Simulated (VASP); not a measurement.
# BAs (F-43m) in VASP: elastic constants with PBEsol

Aim: the elastic constants of BAs with PBEsol.

Program: VASP 6.6.1. These are calculated values, not measurements. Logs are shortened: lines on timing, memory, paths and dates and some standing lists are left out, and cuts for length are marked.

## (1) The cell of the first run

Symmetry: F-43m, No. 216, cubic system. The conventional cell has a = 4.768 Å, b = 4.768 Å, c = 4.768 Å, α = 90.00°, β = 90.00°, γ = 90.00°. Within 2.7 Å of B (site symmetry -43m) lie 4 As at 2.06 Å. Within 2.7 Å of As (site symmetry -43m) lie 4 B at 2.06 Å.

## (2) Elastic constants, PBEsol

File INCAR:

```
  PREC = Accurate
  ENCUT = 600
  EDIFF = 1E-8
  ISMEAR = 0
  SIGMA = 0.01
  LREAL = False
  LASPH = True
  NELM = 80
  ALGO = Normal
  ISIF = 3
  LWAVE = False
  LCHARG = False
  GGA = PS
  NBANDS = 11
  IBRION = 6
  NFREE = 2
  POTIM = 0.015
  NSW = 1
```

File KPOINTS:

```
regular mesh
0
Gamma
  10 10 10
```

File POSCAR:

```
BAs
1.0
    0.0000000000      2.3842000000      2.3842000000
    2.3842000000      0.0000000000      2.3842000000
    2.3842000000      2.3842000000      0.0000000000
B As
1 1
Direct
    0.0000000000      0.0000000000      0.0000000000
    0.2500000000      0.2500000000      0.2500000000
```

Potentials or basis: VASP PAW PBE potentials, release 64 (B, As).

The run is started by

```console
cat potpaw_PBE.64/B/POTCAR potpaw_PBE.64/As/POTCAR > POTCAR
mpirun -np 1 vasp_std > vasp.out
```

OUTCAR:

```text
PREC = Accurate
   ENCUT = 600
   EDIFF = 1E-8
   ISMEAR = 0
   LREAL = False
   LASPH = True
   NELM = 80
   ISIF = 3
   GGA = PS
   IBRION = 6
   NFREE = 2
   POTIM = 0.015
   NSW = 1

 ion  position               nearest neighbor table
   1  0.000  0.000  0.000-   2 2.06   2 2.06   2 2.06   2 2.06
   2  0.250  0.250  0.250-   1 2.06   1 2.06   1 2.06   1 2.06

  LATTYP: Found a face centered cubic cell.
 ALAT       =     4.7684000000

  Lattice vectors:

 A1 = (   0.0000000000,   2.3842000000,   2.3842000000)
 A2 = (   2.3842000000,   0.0000000000,   2.3842000000)
 A3 = (   2.3842000000,   2.3842000000,   0.0000000000)

Analysis of symmetry for initial positions (statically):
=====================================================================
 Subroutine PRICEL returns:
 Original cell was already a primitive cell.

 Routine SETGRP: Setting up the symmetry group for a
 face centered cubic supercell.

 Subroutine GETGRP returns: Found 24 space group operations
 (whereof 24 operations were pure point group operations)
 out of a pool of 48 trial point group operations.

The static configuration has the point symmetry T_d .

Analysis of symmetry for dynamics (positions and initial velocities):
=====================================================================
 Subroutine PRICEL returns:
 Original cell was already a primitive cell.

 Routine SETGRP: Setting up the symmetry group for a
 face centered cubic supercell.

 Subroutine GETGRP returns: Found 24 space group operations
 (whereof 24 operations were pure point group operations)
 out of a pool of 48 trial point group operations.

The dynamic configuration has the point symmetry T_d .

 Subroutine INISYM returns: Found 24 space group operations
 (whereof 24 operations are pure point group operations),
 and found     1 'primitive' translations

----------------------------------------------------------------------------------------

                                     Primitive cell

  volume of cell :      27.1055

  direct lattice vectors                    reciprocal lattice vectors
     0.000000000  2.384200000  2.384200000    -0.209713950  0.209713950  0.209713950
     2.384200000  0.000000000  2.384200000     0.209713950 -0.209713950  0.209713950
     2.384200000  2.384200000  0.000000000     0.209713950  0.209713950 -0.209713950

  length of vectors
     3.371767975  3.371767975  3.371767975     0.363235217  0.363235217  0.363235217

  position of ions in fractional coordinates (direct lattice)
     0.000000000  0.000000000  0.000000000
     0.250000000  0.250000000  0.250000000

  ion indices of the primitive-cell ions
   primitive index   ion index
                 1           1
                 2           2

----------------------------------------------------------------------------------------

 KPOINTS: regular mesh

Automatic generation of k-mesh.
 Grid dimensions read from file:
 generate k-points for:   10   10   10

 Generating k-lattice:

  Cartesian coordinates                     Fractional coordinates (reciprocal lattice)
    -0.020971395  0.020971395  0.020971395     0.100000000  0.000000000  0.000000000
     0.020971395 -0.020971395  0.020971395     0.000000000  0.100000000  0.000000000
     0.020971395  0.020971395 -0.020971395     0.000000000  0.000000000  0.100000000

  Length of vectors
[... 109 lines left out ...]
  Direction    XX          YY          ZZ          XY          YZ          ZX
  --------------------------------------------------------------------------------------
  -------------------------------------------------------------------------------------
  Total        0.1395157      0.1395157      0.1395157     -0.0000000     -0.0000000     -0.0000000
  in kB        8.2466153      8.2466153      8.2466153     -0.0000000     -0.0000000     -0.0000000
  external PRESSURE =       8.2466153 kB  Pullay stress =       0.0000000 kB
[... 89 lines left out ...]
  FREE ENERGIE OF THE ION-ELECTRON SYSTEM (eV)
  ---------------------------------------------------
  free  energy   TOTEN  =       -12.1968616087 eV

  energy  without entropy=      -12.1968616087  energy(sigma->0) =      -12.19686161

[... ionic steps 4 to 14 ...]

--------------------------------------- Ionic step       15  -------------------------------------------

 number of electron       8.0000000 magnetization

------------------------ aborting loop because EDIFF is reached ----------------------------------------
[... 67 lines left out ...]
--------------------------------------- Ionic step       17  -------------------------------------------

 number of electron       8.0000000 magnetization

 Free energy of the ion-electron system (eV)
  ---------------------------------------------------
  ext. energy  EPLUGINS =         0.00000000
  ---------------------------------------------------
  free energy    TOTEN  =       -12.20245669 eV

  energy without entropy =      -12.20245669  energy(sigma->0) =      -12.20245669

 E-fermi :   6.2798     XC(G=0): -10.7540

 val. band max:        6.2093507161   @ k =   0.0000   0.0000   0.0000
 cond. band min:       7.1720817134   @ k =   0.0000   0.4000   0.4000
 fundamental gap:      0.9627309973
 Fermi energy:         6.2798222144

 k-point     1 :       0.0000    0.0000    0.0000
  band No.  band energies     occupation
      1      -9.3832      2.00000
      2       5.9971      2.00000
      3       6.1043      2.00000
      4       6.2094      2.00000
      5       9.2686      0.00000
      6       9.3486      0.00000
      7       9.4316      0.00000
      8      10.8538      0.00000
      9      15.4763      0.00000
     10      19.0557      0.00000
     11      19.0559      0.00000
[... 309 lines left out ...]
 k-point    24 :       0.4000    0.3000    0.0000
  band No.  band energies     occupation
      1      -6.7166      2.00000
      2      -0.3966      2.00000
      3       2.0995      2.00000
      4       2.5732      2.00000
      5       7.7013      0.00000
      6       9.3950      0.00000
      7      14.9532      0.00000
      8      15.2050      0.00000
      9      18.1221      0.00000
     10      21.8575      0.00000
     11      21.9418      0.00000

 [... further k-points ...]

------------------------ aborting loop because EDIFF is reached ----------------------------------------

  FORCE on cell =-STRESS in cart. coord.  units (eV):
  Direction    XX          YY          ZZ          XY          YZ          ZX
  --------------------------------------------------------------------------------------
  -------------------------------------------------------------------------------------
  Total        0.1396689      0.1432908      0.1432908      0.0000000      0.1174153      0.0000000
  in kB        8.2556665      8.4697554      8.4697554      0.0000000      6.9402821      0.0000000
  external PRESSURE =       8.3983924 kB  Pullay stress =       0.0000000 kB
[... 17 lines left out ...]
  FREE ENERGIE OF THE ION-ELECTRON SYSTEM (eV)
  ---------------------------------------------------
  free  energy   TOTEN  =       -12.2024566909 eV

  energy  without entropy=      -12.2024566909  energy(sigma->0) =      -12.20245669

 INTERNAL STRAIN TENSORS FROM STRAINED CELLS
 ============================================

 INTERNAL STRAIN TENSOR FOR ION    1 for displacements in x,y,z  (eV/Angst):
          X           Y           Z          XY          YZ          ZX
  --------------------------------------------------------------------------------
  x     0.00000    -0.00000    -0.00000     0.00000     7.82867     0.00000
  y     0.00000    -0.00000    -0.00000     0.00000     0.00000     7.82869
  z     0.00000    -0.00000    -0.00000     7.82861     0.00000     0.00000

 INTERNAL STRAIN TENSORS FROM DISPLACED ATOMS
 ============================================

 INTERNAL STRAIN TENSOR FOR ION    1 for displacements in x,y,z  (eV/Angst):
          X           Y           Z          XY          YZ          ZX
  --------------------------------------------------------------------------------
  x     0.00000     0.00000     0.00000     0.00000     7.82850     0.00000
  y    -0.00000     0.00000    -0.00000     0.00000     0.00000     7.82850
  z     0.00000     0.00000     0.00000     7.82850     0.00000     0.00000

 INTERNAL STRAIN TENSOR FOR ION    2 for displacements in x,y,z  (eV/Angst):
          X           Y           Z          XY          YZ          ZX
  --------------------------------------------------------------------------------
  x    -0.00000     0.00000     0.00000     0.00000    -7.82393     0.00000
  y     0.00000     0.00000     0.00000     0.00000     0.00000    -7.82393
  z     0.00000     0.00000    -0.00000    -7.82393     0.00000     0.00000

 Eigenvectors and eigenvalues of the dynamical matrix
 ----------------------------------------------------

   1 f  =   20.856344 THz   131.044276 2PiTHz  695.692763 cm-1    86.254871 meV
             X         Y         Z           dx          dy          dz
      0.000000  0.000000  0.000000     0.912438   -0.201933    0.023974
      1.192100  1.192100  1.192100    -0.346608    0.076708   -0.009107
[... 21 lines left out ...]
   6 f/i=    0.000113 THz     0.000707 2PiTHz    0.003754 cm-1     0.000465 meV
             X         Y         Z           dx          dy          dz
      0.000000  0.000000  0.000000     0.354920   -0.009262   -0.007116
      1.192100  1.192100  1.192100     0.934318   -0.024382   -0.018732

--------------------------------------------------------------------------------------------------------

 ELASTIC MODULI CONTR FROM IONIC RELAXATION (kBar)
 Direction    XX          YY          ZZ          XY          YZ          ZX
 --------------------------------------------------------------------------------
 XX          -0.0000     -0.0000     -0.0000     -0.0000     -0.0000      0.0000
 YY          -0.0000     -0.0000     -0.0000     -0.0000     -0.0000      0.0000
 ZZ          -0.0000     -0.0000     -0.0000     -0.0000     -0.0000      0.0000
 XY          -0.0000     -0.0000     -0.0000   -215.3022     -0.0000      0.0000
 YZ          -0.0000     -0.0000     -0.0000     -0.0000   -215.3022     -0.0000
 ZX           0.0000      0.0000      0.0000      0.0000     -0.0000   -215.3022
 --------------------------------------------------------------------------------

 TOTAL ELASTIC MODULI (kBar)
 Direction    XX          YY          ZZ          XY          YZ          ZX
 --------------------------------------------------------------------------------
 XX        2798.6611    752.1652    752.1652     -0.0000     -0.0000      0.0000
 YY         752.1652   2798.6611    752.1652     -0.0000     -0.0000      0.0000
 ZZ         752.1652    752.1652   2798.6611     -0.0000     -0.0000      0.0000
 XY          -0.0000     -0.0000     -0.0000   1503.8882     -0.0000      0.0000
 YZ          -0.0000     -0.0000     -0.0000     -0.0000   1503.8882     -0.0000
 ZX           0.0000      0.0000      0.0000      0.0000     -0.0000   1503.8882
 --------------------------------------------------------------------------------
```

Run time: 17 min. Hardware: 1 thread of AMD EPYC 7R43 (Zen 3), shared host; peak memory 0.29 GiB.

What came out:

```
Elastic constants C11, C12, C44                         : 281, 76, 150 GPa
Voigt bulk modulus                                      : 144 GPa
Highest phonon frequency at Γ, LO-TO splitting left out : 696 cm⁻¹
```

Phonon frequencies in cm⁻¹ (negative: imaginary):
```csv
q point,frequencies
"(0.000, 0.000, 0.000)",0 0 0 696 696 696
```

Elastic tensor in Voigt notation (GPa, in the Cartesian axes of the cell as first typed):
```
281  76  76   0   0   0
 76 281  76   0   0   0
 76  76 281   0   0   0
  0   0   0 150   0   0
  0   0   0   0 150   0
  0   0   0   0   0 150
```

Clamped-ion elastic tensor (GPa):
```
281  76  76   0   0   0
 76 281  76   0   0   0
 76  76 281   0   0   0
  0   0   0 172   0   0
  0   0   0   0 172   0
  0   0   0   0   0 172
```

Pressure term: the cell is under a pressure of 0.82 GPa, the mean of the first three numbers on OUTCAR's first "in kB" line. VASP's IBRION = 6 tables leave the pressure out of the nine constants of the upper-left block (C11, C12, …, C33). This is a convention, and it matters only for a stressed cell: the moduli and the test of stability need the slopes of stress against strain, which include it. So 0.82 GPa was added to those nine, and the others, such as C44, are unchanged. That makes C11 281 GPa in place of 280, and the Voigt bulk modulus 144 GPa in place of 143. The table in the OUTCAR excerpt is as VASP printed it.

Caveat: the PAW data sets were made with another functional, which shifts forces and pressure a little.
